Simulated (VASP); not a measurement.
A run of VASP 6.6.1 is set up as follows.

File INCAR:

```
ALGO = Normal
EDIFF = 1E-7
ENCUT = 520
GGA = PS
ISIF = 2
ISMEAR = -1
ISPIN = 2
LASPH = T
LCHARG = F
LMAXMIX = 4
LORBIT = 11
LREAL = F
LWAVE = F
MAGMOM = 3 3 0 0
NBANDS = 26
NELM = 150
PREC = Accurate
SIGMA = 0.05
```

KPOINTS

```
k-points
0
Gamma
  10 10 5
```

File POSCAR:

```
FeO
1.0
    2.6643590280     -1.5141986179      0.0000000000
    2.6643590280      1.5141986179      0.0000000000
   -0.2327383956      0.0000000000      5.2340825049
Fe O
2 2
Direct
    0.0000000000      0.0000000000      0.5000000000
    0.0000000000      0.0000000000      0.0000000000
    0.3354670000      0.3354670000      0.7442990000
    0.6645330000      0.6645330000      0.2557010000
```

Potentials or basis: VASP PAW PBE potentials, release 64 (Fe, O).

The run is started by

```console
$ cat potpaw_PBE.64/Fe/POTCAR potpaw_PBE.64/O/POTCAR > POTCAR
$ mpirun -np 1 vasp_std > vasp.out
```

**Question.** Predict the band gap on the k mesh.

**Answer.** Zero (filled and empty bands overlap).

**Question.** Estimate the largest force.

**Answer.** 0.195 eV/Å.

**Question.** Predict the site moments.

**Answer.** Fe +3.60, +3.56; O +0.32 μB.

Stress tensor (GPa, compression positive):
```
-16.37   0.00   0.70
  0.00 -15.69   0.00
  0.70   0.00 -11.24
```

Caveat: the stress differs along the axes, from -16 to -11 GPa; the PAW data sets were made with another functional, which shifts forces and pressure a little; semilocal functionals often make such compounds metallic where correlation or magnetic order opens a gap, which also shifts bond lengths; the run started ferromagnetic, and an antiferromagnetic order may lie lower in energy. With open d or f shells a metallic result of PBEsol can be an artefact of self-interaction; +U or a hybrid may open a gap.

The PBEsol single point behind this (4 atoms in its input) took 9.1 min (wall time) on one MPI rank of Intel Xeon 8259CL. The host was shared with other jobs.
